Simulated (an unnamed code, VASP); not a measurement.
C in VASP and in the unnamed code

```
C
1.0
     3.53050    0.01617   -0.15365
    -0.01617   -3.70236   -0.03834
     0.15365   -0.03834   -3.69912
C
8
Direct
  0.44317 0.00703 0.93976
  0.09915 0.46680 0.95400
  0.06710 0.99221 0.48665
  0.50608 0.54498 0.45819
  0.76834 0.66360 0.86925
  0.17738 0.22539 0.83386
  0.25532 0.81476 0.15989
  0.68345 0.28522 0.29840
```

Change from the starting cell: all atoms moved at random (sigma 0.22 Å a component), cell strained at random (sigma 0.05).

Alike in both runs: task single point; functional r2SCAN; k mesh 6 × 6 × 6; occupations gaussian, width 0.05 eV; no spin polarisation.

|  | VASP | unnamed code |
| --- | --- | --- |
| version | VASP 6.6.1 | unnamed code |
| potentials or method | VASP PAW PBE potentials, release 64 (C) | scalar-relativistic, plane waves, PAW |
| plane-wave cutoff (eV) | 660 | 500 |
| valence electrons in the cell | 32 | 32 |

```tsv
	VASP	unnamed code	unnamed code less VASP
gap on the k mesh at the Fermi level (eV)	none	none	-
pressure (GPa)	93.6	92.5	-1.07
traceless stress, the component that is largest in VASP (GPa)	72.44	71.72	-0.716
rms of the force components (eV/Å)	13.694	13.447	-0.2462
```

VASP's potentials were made for PBE, not for r2SCAN. Atom by atom the forces differ by 0.263 eV/Å (rms over components). A gap of «none» marks a metal or a gap that the smearing closes. Both programs put the cell under a high pressure, so it lies far from rest at this level. With one functional, cell and mesh, what is left measures potentials, basis and numerics.

Noted on VASP's run: the cell as given lies far from equilibrium.

How long it took:

- unnamed code: 63 s of wall time on 1 thread of an Intel Xeon at 2.5 GHz (Skylake/Cascade Lake), started by `dft run input.yaml --threads 1 --pin off --max-ram 2560MiB --backend cpu --events-out ev --progress --plain --runs-dir out`.

Each time is that of a single run on a host shared with other jobs, which can slow it. A time includes anything else that the run computed. The unnamed code was a development build. These times show the scale of the cost.
